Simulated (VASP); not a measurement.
Be3Se4: single point with PBE

Crystal: Be3Se4.

```
Be Se
1.0
     3.47471   -4.94114    0.00000
     3.47471    4.94114    0.00000
     0.00000    0.00000    3.33526
Be Se
3 4
Cartesian
  1.7374 -2.4706 1.6676
  1.7374 2.4706 1.6676
  0.0000 0.0000 0.0000
  5.1424 0.0000 1.6676
  1.8070 0.0000 1.6676
  3.4747 2.6241 0.0000
  3.4747 -2.6241 0.0000
```

The cell was generated, and may not be a known phase.

```yaml
Program: VASP 6.6.1
Task: single point
Functional: PBE
Potentials_or_basis: VASP PAW PBE potentials, release 64 (Be, Se)
Cutoff: 600 eV
k_mesh: 3 × 3 × 5
Occupations: gaussian, width 0.2 eV
Spin: no spin polarisation
```

```
Pressure               : -0.2 GPa
Largest force          : 0.069 eV/Å
Band gap on the k mesh : zero (bands 15 and 16 overlap by 1.41 eV)
```

Forces in eV/Å, atoms in the order of the input:
```
Be   0.000  0.000  0.000
Be   0.000  0.000  0.000
Be   0.000  0.000  0.000
Se  -0.023  0.000  0.000
Se   0.023  0.000  0.000
Se   0.000  0.069  0.000
Se   0.000 -0.069  0.000
```

Stress tensor (GPa, compression positive):
```
-0.14  0.00  0.00
 0.00 -0.15  0.00
 0.00  0.00 -0.35
```

Levels at points of the mesh, in eV from the Fermi level:
| k point | band 12 | band 13 | band 14 | band 15 | band 16 | band 17 | band 18 | band 19 |
| --- | --- | --- | --- | --- | --- | --- | --- | --- |
| (0.00, 0.00, 0.00) | 0.05 | 0.08 | 0.15 | 0.65 | 0.75 | 1.78 | 3.48 | 4.00 |

Run time: 52 s on 1 thread of Intel Xeon 8481C (shared host), peak memory 0.24 GiB.

Caveat: the k points lie up to 0.38 Å⁻¹ apart, too coarse for converged energies and pressures of a metal.
